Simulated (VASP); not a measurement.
Input of a VASP 6.6.1 run:

File POSCAR:

```
BaO
1.0
    0.0000000000      2.6821317402      2.6821317402
    2.6821317402      0.0000000000      2.6821317402
    2.6821317402      2.6821317402      0.0000000000
Ba O
1 1
Direct
    0.0000000000      0.0000000000      0.0000000000
    0.5000000000      0.5000000000      0.5000000000
```

Contents of INCAR.step1:

```
SYSTEM = BaO
  PREC = Accurate
  ENCUT = 520
  EDIFF = 1E-5
  ISMEAR = 0
  SIGMA = 0.01
  LREAL = .FALSE.
  LASPH = .TRUE.
  NELM = 120
  ALGO = Normal
  ISIF = 2
  LWAVE = .TRUE.
  LCHARG = .FALSE.
  GGA = PE
  NBANDS = 15
  GGA_COMPAT = .FALSE.
```

Contents of INCAR.step2:

```
SYSTEM = BaO
  PREC = Accurate
  ENCUT = 520
  EDIFF = 1E-6
  ISMEAR = 0
  SIGMA = 0.01
  LREAL = .FALSE.
  LASPH = .TRUE.
  NELM = 120
  ALGO = Normal
  ISIF = 2
  LWAVE = .FALSE.
  LCHARG = .FALSE.
  GGA = PE
  LHFCALC = .TRUE.
  HFSCREEN = 0.2079
  PRECFOCK = Normal
  ISTART = 1
  NBANDS = 15
  GGA_COMPAT = .FALSE.
```

The input KPOINTS:

```
regular mesh
0
G
  6 6 6
  0 0 0
```

Potentials or basis: VASP PAW PBE potentials, release 64 (Ba_sv, O).

Run with:

```bash
$ cat potpaw_PBE.64/Ba_sv/POTCAR potpaw_PBE.64/O/POTCAR > POTCAR
$ cp INCAR.step1 INCAR
$ mpirun -np 1 vasp_std > vasp.out
$ cp INCAR.step2 INCAR
$ mpirun -np 1 vasp_std > vasp.out
```

(1) Estimate the pressure.

(2) What does it give for the band gap on the k mesh?

Answers

(1) 10.9 GPa.

(2) 2.85 eV.

Caveat: the cell differs from its parent crystal (strain -3.2%); the cell stands under pressure; the PAW data sets were made with another functional, which shifts forces and pressure a little; spin-orbit coupling is left out, which moves the levels of the heavy elements.

The HSE06 single point behind this (2 atoms in its input) needed 72 min on one MPI rank of Intel Xeon 8259CL. The host was shared with other jobs, which can slow a run.
